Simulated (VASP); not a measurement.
# Ti (P6/mmm) in VASP: notebook, part 2 of 3

VASP 6.6.1.

### 4 Relaxation of cell and atoms, PBEsol

INCAR

```
PREC = Accurate ; ENCUT = 550
EDIFF = 1E-7 ; ISMEAR = 0
SIGMA = 0.1 ; LREAL = F
LASPH = T ; NELM = 120
ALGO = Normal ; ISIF = 3
LWAVE = F ; LCHARG = F
GGA = PS ; IBRION = 2
NSW = 80 ; EDIFFG = -0.015
GGA_COMPAT = F ; NELMIN = 4
KPAR = 8
```

KPOINTS

```
Automatic mesh
0
Gamma
  12 12 8
```

POSCAR

```
Ti
1.0
    2.2576450261     -3.9103558907      0.0000000000
   -4.5152900523      0.0000000000      0.0000000000
    0.0000000000      0.0000000000     -5.5975872971
Ti
6
Direct
    0.0000000000      1.0000000000      0.5000000000
    0.0000000000      1.0000000000      0.0000000000
    0.3333333333      0.6666666667      0.2500000000
    0.3333333333      0.6666666667      0.7500000000
    0.6666666667      0.3333333333      0.2500000000
    0.6666666667      0.3333333333      0.7500000000
```

Potentials or basis: VASP PAW PBE potentials, release 64 (Ti_sv).

On the command line:

```bash
$ cat potpaw_PBE.64/Ti_sv/POTCAR > POTCAR
$ mpirun -np 8 vasp_std > vasp.out
```

OUTCAR:

```text
PREC = Accurate
   ENCUT = 550
   EDIFF = 1E-7
   ISMEAR = 0
   LREAL = F
   LASPH = T
   NELM = 120
   ISIF = 3
   GGA = PS
   IBRION = 2
   NSW = 80
   EDIFFG = -0.015
   NELMIN = 4

 ion  position               nearest neighbor table
   1  0.000  0.000  0.500-   2 2.80   2 2.80
   2  0.000  0.000  0.000-   1 2.80   1 2.80
   3  0.333  0.667  0.250-   5 2.61   5 2.61   5 2.61   4 2.80   4 2.80
   4  0.333  0.667  0.750-   6 2.61   6 2.61   6 2.61   3 2.80   3 2.80
   5  0.667  0.333  0.250-   3 2.61   3 2.61   3 2.61   6 2.80   6 2.80
   6  0.667  0.333  0.750-   4 2.61   4 2.61   4 2.61   5 2.80   5 2.80

  LATTYP: Found a hexagonal cell.
 ALAT       =     4.5152900522
 C/A-ratio  =     1.2396960621

  Lattice vectors:

 A1 = (   2.2576450261,  -3.9103558907,   0.0000000000)
 A2 = (  -4.5152900523,   0.0000000000,   0.0000000000)
 A3 = (   0.0000000000,   0.0000000000,  -5.5975872971)

Analysis of symmetry for initial positions (statically):
=====================================================================
 Subroutine PRICEL returns following result:

  LATTYP: Found a hexagonal cell.
 ALAT       =     4.5152900522
 C/A-ratio  =     0.6198480311

  Lattice vectors:

 A1 = (   2.2576450261,  -3.9103558907,   0.0000000000)
 A2 = (  -4.5152900523,   0.0000000000,   0.0000000000)
 A3 = (   0.0000000000,   0.0000000000,  -2.7987936485)

   2 primitive cells build up your supercell.

 Routine SETGRP: Setting up the symmetry group for a
 hexagonal supercell.

 Subroutine GETGRP returns: Found 24 space group operations
 (whereof 24 operations were pure point group operations)
 out of a pool of 24 trial point group operations.

The static configuration has the point symmetry D_6h.

Analysis of symmetry for dynamics (positions and initial velocities):
=====================================================================
 Subroutine PRICEL returns following result:

  LATTYP: Found a hexagonal cell.
 ALAT       =     4.5152900522
 C/A-ratio  =     0.6198480311

  Lattice vectors:

 A1 = (   2.2576450261,  -3.9103558907,   0.0000000000)
 A2 = (  -4.5152900523,   0.0000000000,   0.0000000000)
 A3 = (   0.0000000000,   0.0000000000,  -2.7987936485)

   2 primitive cells build up your supercell.

 Routine SETGRP: Setting up the symmetry group for a
 hexagonal supercell.

 Subroutine GETGRP returns: Found 24 space group operations
 (whereof 24 operations were pure point group operations)
 out of a pool of 24 trial point group operations.

The dynamic configuration has the point symmetry D_6h.

 Subroutine INISYM returns: Found 24 space group operations
 (whereof 24 operations are pure point group operations),
 and found     2 'primitive' translations

----------------------------------------------------------------------------------------

                                     Primitive cell

  volume of cell :      49.4166

  direct lattice vectors                    reciprocal lattice vectors
     2.257645026 -3.910355891  0.000000000     0.000000000 -0.255731199  0.000000000
[... 48 lines left out ...]
  0.250000  0.000000  0.000000      6.000000
  0.333333  0.000000  0.000000      6.000000
  0.416667  0.000000  0.000000      6.000000
[... 16 lines left out ...]
  0.250000  0.000000  0.125000     12.000000
  0.333333  0.000000  0.125000     12.000000
 [... further k-points ...]
   k-points           NKPTS =     95   k-points in BZ     NKDIM =     95   number of bands    NBANDS=     43
   number of dos      NEDOS =    301   number of ions     NIONS =      6
   total plane-waves  NPLWV =  62208
   dimension x,y,z NGX =    36 NGY =   36 NGZ =   48
   dimension x,y,z NGXF=    72 NGYF=   72 NGZF=   96
   ions per type =               6
   NGX,Y,Z   is equivalent  to a cutoff of  13.25, 13.25, 14.26 a.u.
   NGXF,Y,Z  is equivalent  to a cutoff of  26.51, 26.51, 28.51 a.u.
 SYSTEM =  unknown system
   PREC   = accura    normal or accurate (medium, high low for compatibility)
   ISTART =      0    job   : 0-new  1-cont  2-samecut
   ICHARG =      2    charge: 1-file 2-atom 10-const
   ISPIN  =      1    spin polarized calculation?
   LNONCOLLINEAR =      F non collinear calculations
   LSORBIT =      F    spin-orbit coupling
   LASPH  =      T    aspherical Exc in radial PAW
   ENCUT  =  550.0 eV  40.42 Ry    6.36 a.u.   8.63  8.63 10.70*2*pi/ulx,y,z
   NELM   =    120;   NELMIN=  4; NELMDL= -5     # of ELM steps
   EDIFF  = 0.1E-06   stopping-criterion for ELM
   LREAL  =      F    real-space projection
   EDIFFG = -.1E-01   stopping-criterion for IOM
   NSW    =     80    number of steps for IOM
   IBRION =      2    ionic relax: 0-MD 1-quasi-New 2-CG
   NFREE  =      1    steps in history (QN), initial steepest desc. (CG)
   ISIF   =      3    stress and relaxation
   ISYM   =      2    0-nonsym 1-usesym 2-fastsym
   POTIM  = 0.5000    time-step for ionic-motion
   TEBEG  =    0.0;   TEEND  =   0.0 temperature during run
   PSTRESS=    0.0 pullay stress
   NELECT =      72.0000    total number of electrons
   NUPDOWN=      -1.0000    fix difference up-down
   EMIN   =  10.00;   EMAX   =-10.00  energy-range for DOS
   EFERMI =   0.00;   METHOD = LEGACY
   ISMEAR =     0;   SIGMA  =   0.10  broadening in eV -4-tet -1-fermi 0-gaus
   EFERMI_NEDOS =   21; number of points for ismear=-14 and -15
   IALGO  =     38    algorithm
   IMIX   =      4    mixing-type and parameters
     AMIX     =   0.40;   BMIX     =  1.00
     AMIX_MAG =   1.60;   BMIX_MAG =  1.00
  volume/ion in A,a.u.               =      16.47       111.16
  Fermi-wavevector in a.u.,A,eV,Ry     =   1.473052  2.783665 29.523037  2.169882
  Thomas-Fermi vector in A             =   2.587992
   LORBIT       =      0    0 simple, 1 ext, 2 COOP (PROOUT), +10 PAW based schemes
   GGA     = PS    functional components
   LHFCALC =     F    Hartree Fock is set to
   AEXX    =    0.0000 exact exchange contribution
   IVDW    =     0    specifies the selected vdW correction
   LEPSILON=     F    determine dielectric tensor
   LRPA    =     F    only Hartree local field effects (RPA)
 conjugate gradient relaxation of ions
 non-spin polarized calculation
 Gauss-broadening in eV      SIGMA  =   0.10
  energy-cutoff  :      550.00
  volume of cell :       98.83
 maximum number of plane-waves:      2923
 NGX is ok and might be reduce to    36

--------------------------------------- Ionic step        1  -------------------------------------------

 number of electron      72.0000016 magnetization

 Free energy of the ion-electron system (eV)
  ---------------------------------------------------
  ext. energy  EPLUGINS =         0.00000000
  ---------------------------------------------------
  free energy    TOTEN  =       -50.13014183 eV

  energy without entropy =      -50.10213388  energy(sigma->0) =      -50.11613785

------------------------ aborting loop because EDIFF is reached ----------------------------------------

  FORCE on cell =-STRESS in cart. coord.  units (eV):
  Direction    XX          YY          ZZ          XY          YZ          ZX
  --------------------------------------------------------------------------------------
  -------------------------------------------------------------------------------------
  Total       -0.1815474     -0.1815474     -0.1247456     -0.0000000      0.0000000      0.0000000
  in kB       -2.9430513     -2.9430513     -2.0222417     -0.0000000      0.0000000      0.0000000
  external PRESSURE =      -2.6361148 kB  Pullay stress =       0.0000000 kB
[... 67 lines left out ...]
--------------------------------------- Ionic step        3  -------------------------------------------

 number of electron      72.0000017 magnetization

 Free energy of the ion-electron system (eV)
  ---------------------------------------------------
  ext. energy  EPLUGINS =         0.00000000
  ---------------------------------------------------
  free energy    TOTEN  =       -50.13032762 eV

  energy without entropy =      -50.10232367  energy(sigma->0) =      -50.11632565

 E-fermi :   8.6899     XC(G=0): -11.9015

 val. band max:        8.6853236256   @ k =   0.3333   0.0833   0.2500
 cond. band min:       8.6950737653   @ k =   0.4167   0.1667   0.5000
 fundamental gap:      0.0097501397
 Fermi energy:         8.6898954482

 k-point     1 :       0.0000    0.0000    0.0000
  band No.  band energies     occupation
      1     -47.8940      2.00000
      2     -47.8096      2.00000
      3     -47.6293      2.00000
      4     -47.5837      2.00000
      5     -47.4385      2.00000
      6     -47.3770      2.00000
[... 1093 lines left out ...]
     42       9.8039      0.00000
     43       9.8596      0.00000

 [... further k-points ...]

------------------------ aborting loop because EDIFF is reached ----------------------------------------

  FORCE on cell =-STRESS in cart. coord.  units (eV):
  Direction    XX          YY          ZZ          XY          YZ          ZX
  --------------------------------------------------------------------------------------
  -------------------------------------------------------------------------------------
  Total       -0.0114898     -0.0114898      0.0245416     -0.0000000     -0.0000000     -0.0000000
  in kB       -0.1866774     -0.1866774      0.3987316     -0.0000000     -0.0000000     -0.0000000
  external PRESSURE =       0.0084589 kB  Pullay stress =       0.0000000 kB
[... 21 lines left out ...]
  FREE ENERGIE OF THE ION-ELECTRON SYSTEM (eV)
  ---------------------------------------------------
  free  energy   TOTEN  =       -50.1303276226 eV

  energy  without entropy=      -50.1023236731  energy(sigma->0) =      -50.11632565

 reached required accuracy - stopping structural energy minimisation
```

Wall time 2.5 min (8 MPI ranks of Intel Xeon Platinum 8259CL at 2.50GHz (Skylake/Cascade Lake), shared host); peak memory 0.47 GiB.

What came out:

- Free energy: -50.1303 eV
- Relaxed volume: 16.44 Å³/atom
- Relaxed cell: a = 4.512 Å, b = 4.512 Å, c = 5.594 Å, α = 90.00°, β = 90.00°, γ = 120.00°
- Space group after relaxing (to 0.1 Å): P6/mmm (No. 191)
- Energy gained by relaxing: 0.0 meV/atom
- Ionic steps: 3
- Pressure after relaxing: 0.0 GPa
- Band gap on the k mesh: zero (bands 36 and 37 overlap by 0.37 eV)

The path:
```
step  energy change (eV)  largest force (eV/Å)  pressure (GPa)  volume (Å³)
   1              0.0000                0.0000           -0.26        98.83
   2             -0.0001                0.0000            0.20        98.45
   3             -0.0002                0.0000            0.00        98.61
```

Final structure:
```yaml
crystal:
  lattice:
    - [2.25577, -3.90711, 0.00000]
    - [-4.51154, 0.00000, 0.00000]
    - [0.00000, 0.00000, -5.59439]
  atoms:
    - { symbol: Ti, position: [0.00000, 0.00000, 0.50000] }
    - { symbol: Ti, position: [0.00000, 0.00000, 0.00000] }
    - { symbol: Ti, position: [0.33333, 0.66667, 0.25000] }
    - { symbol: Ti, position: [0.33333, 0.66667, 0.75000] }
    - { symbol: Ti, position: [0.66667, 0.33333, 0.25000] }
    - { symbol: Ti, position: [0.66667, 0.33333, 0.75000] }
```

Caveat: the PAW data sets were made with another functional, which shifts forces and pressure a little.

(Part 2 of 3 ends here.)
